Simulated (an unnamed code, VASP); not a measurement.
# ZnO in VASP and in the unnamed code

File INCAR:

```
SYSTEM = ZnO
  PREC = Accurate
  ENCUT = 1000
  EDIFF = 1E-8
  ISMEAR = -1
  SIGMA = 0.02
  LREAL = .False.
  LASPH = .True.
  NELM = 120
  ALGO = Normal
  ISIF = 2
  LWAVE = .False.
  LCHARG = .False.
  LEFG = .True.
  NBANDS = 26
  GGA_COMPAT = .False.
```

KPOINTS

```
regular mesh
0
Gamma
  8 8 5
  0 0 0
```

File POSCAR:

```
ZnO
1.0
    3.2493080000      0.0000000000      0.0000000000
   -1.6246540000      2.8139832727      0.0000000000
    0.0000000000      0.0000000000      5.2057090000
Zn O
2 2
Direct
    0.3333333333      0.6666666667      0.5000000000
    0.6666666667      0.3333333333      0.0000000000
    0.6666666667      0.3333333333      0.3790100000
    0.3333333333      0.6666666667      0.8790100000
```

Input for the unnamed code:

```yaml
crystal:
  lattice:
    - [3.249308, 0.0, 0.0]
    - [-1.624654, 2.8139832727, 0.0]
    - [0.0, 0.0, 5.205709]
  atoms:
    - { symbol: Zn, position: [0.3333333333, 0.6666666667, 0.5] }
    - { symbol: Zn, position: [0.6666666667, 0.3333333333, 0.0] }
    - { symbol: O, position: [0.6666666667, 0.3333333333, 0.37901] }
    - { symbol: O, position: [0.3333333333, 0.6666666667, 0.87901] }
kpoints:
  mp_grid: { grid: [8, 8, 5] }
scf:
  occupations: { method: fermi_dirac, width: 0.02 }
hamiltonian:
  xc: lda
  pseudopotentials: { kind: paw }
output:
  forces: true
  stress: true
  populations: true
  efg:
    quadrupole_moments_barn: { Zn: 0.122, O: -0.02558 }
    contact_densities: true
```

Alike in both runs: task electric field gradients; functional LDA; k mesh 8 × 8 × 5; occupations fermi-dirac, width 0.02 eV; no spin polarisation.

```csv
,VASP,unnamed code
version,VASP 6.6.1,unnamed code
potentials or method,"VASP PAW LDA potentials, release 64 (Zn, O_h)","plane-wave PAW, scalar-relativistic"
plane-wave cutoff (eV),1000,420
valence electrons in the cell,36,36
```

The unnamed code gave:

```
gap on the k mesh at the Fermi level (eV)            : 0.74
rms of the force components (eV/Å)                   : 0.030
size of Vzz on the site where it differs most (V/Å²) : 2.0
```

Q: Which values does VASP return?

A: gap on the k mesh at the Fermi level (eV): 0.74; rms of the force components (eV/Å): 0.032; size of Vzz on the site where it differs most (V/Å²): 2.1.

LDA's correlation is that of Perdew and Zunger in VASP and of Perdew and Wang (1992) in the unnamed code. Atom by atom the forces differ by 0.002 eV/Å (rms over components).

Run times:

|  | VASP | unnamed code |
| --- | --- | --- |
| wall time | not given | 2.6 s |
| run on | 1 core | 1 thread |
| processor | Intel Xeon Platinum 8259CL (Skylake/Cascade Lake) | Intel Xeon 6975P-C (Granite Rapids) |
| launch command | `mpirun -np 1 vasp_std > vasp.out` | `dft run input.yaml --threads 1 --pin off --max-ram 3072MiB --backend cpu --events-out ev --progress --plain --runs-dir out` |

Each run was timed once on a shared host, so it is rough. A time includes anything else that the run computed. The unnamed code was a development build.
